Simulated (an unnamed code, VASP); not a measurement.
Given: the input of a run of VASP 6.6.1 on TePb.

The input POSCAR:

```
TePb
1.0
    4.0022870000      0.0000000000      0.0000000000
    0.0000000000      4.0022870000      0.0000000000
    0.0000000000      0.0000000000      4.0022870000
Pb Te
1 1
Direct
    0.0000000000      0.0000000000      0.0000000000
    0.5000000000      0.5000000000      0.5000000000
```

File INCAR.step1:

```
  ALGO = Normal
  EDIFF = 1E-5
  ENCUT = 600
  GGA = PE
  ISMEAR = -1
  LASPH = True
  LCHARG = False
  LREAL = False
  LWAVE = True
  NBANDS = 17
  NELM = 100
  PREC = Accurate
  SIGMA = 0.05
```

File INCAR.step2:

```
  AEXX = 0.25
  ALGO = Normal
  EDIFF = 1E-6
  EDIFFG = -0.01
  ENCUT = 600
  GGA = PE
  IBRION = 2
  ISIF = 3
  ISMEAR = -1
  ISTART = 1
  LASPH = True
  LCHARG = False
  LHFCALC = True
  LREAL = False
  LWAVE = False
  NELM = 100
  NSW = 60
  PREC = Accurate
  PRECFOCK = Normal
  SIGMA = 0.05
```

Contents of KPOINTS:

```
k-points
0
Gamma
  4 4 4
```

Potentials or basis: VASP PAW PBE potentials, release 64 (Pb_d, Te).

Command:

```bash
$ cat potpaw_PBE.64/Pb_d/POTCAR potpaw_PBE.64/Te/POTCAR > POTCAR
$ cp INCAR.step1 INCAR
$ mpirun -np 1 vasp_std > vasp.out
$ cp INCAR.step2 INCAR
$ mpirun -np 1 vasp_std > vasp.out
```

Translate it to the unnamed code. Potentials there: unnamed-code PAW.

As run (the cutoff follows the program's own potentials):

The input input.yaml:

```yaml
crystal:
  lattice:
    - [4.002287, 0.0, 0.0]
    - [0.0, 4.002287, 0.0]
    - [0.0, 0.0, 4.002287]
  atoms:
    - { symbol: Pb, position: [0.0, 0.0, 0.0] }
    - { symbol: Te, position: [0.5, 0.5, 0.5] }
hamiltonian:
  xc: pbe0
  pseudopotentials: { kind: paw }
kpoints:
  mp_grid: { grid: [4, 4, 4] }
scf:
  occupations: { method: fermi_dirac, width: 0.05 }
output:
  forces: true
  stress: true
relax:
  f_tol: 0.01
  max_steps: 40
  cell: { stress_tol: 0.05 }
```

Potentials or basis: unnamed-code PAW.

The run is started by

```sh
$ dft run input.yaml --threads 2 --pin off --max-ram 5632MiB --backend cpu --events-out ev --progress --plain --runs-dir out
```

Both were run:

|  | VASP | unnamed code | unnamed code less VASP |
| --- | --- | --- | --- |
| gap on the k mesh at the Fermi level, each at its own relaxed structure (eV) | none | none | - |
| relaxed volume (Å³/atom) | 31.66 | 31.80 | +0.138 |
| relaxed length of the cell vector where the two differ most in proportion (Å) | 3.986 | 3.992 | +0.0058 |

A gap of «none» marks a metal or a gap that the smearing closes. VASP's potentials hold 20 valence electrons a cell and the unnamed code's 30, so a difference there can come from the potentials and not from the codes.

The k mesh is coarse, so the values compare programs but aren't converged. Spin-orbit coupling is off throughout. Noted on the unnamed code's run: the plane-wave basis is chosen anew once the cell has moved, so the energies of steps on either side of that aren't comparable.

Run times:

|  | VASP | unnamed code |
| --- | --- | --- |
| wall time | not given | 57 s |
| run on | 1 core | 2 threads |
| processor | Intel Xeon Platinum 8488C (Sapphire Rapids) | Intel Xeon at 2.7 GHz |
| launch command | `mpirun -np 1 vasp_std > vasp.out` | `dft run input.yaml --threads 2 --pin off --max-ram 5632MiB --backend cpu --events-out ev --progress --plain --runs-dir out` |

Each time is that of a single run on a host shared with other jobs, which can slow it. The unnamed code's time covers its whole relaxation, of 4 steps. The unnamed code was a development build. These times show the scale of the cost.
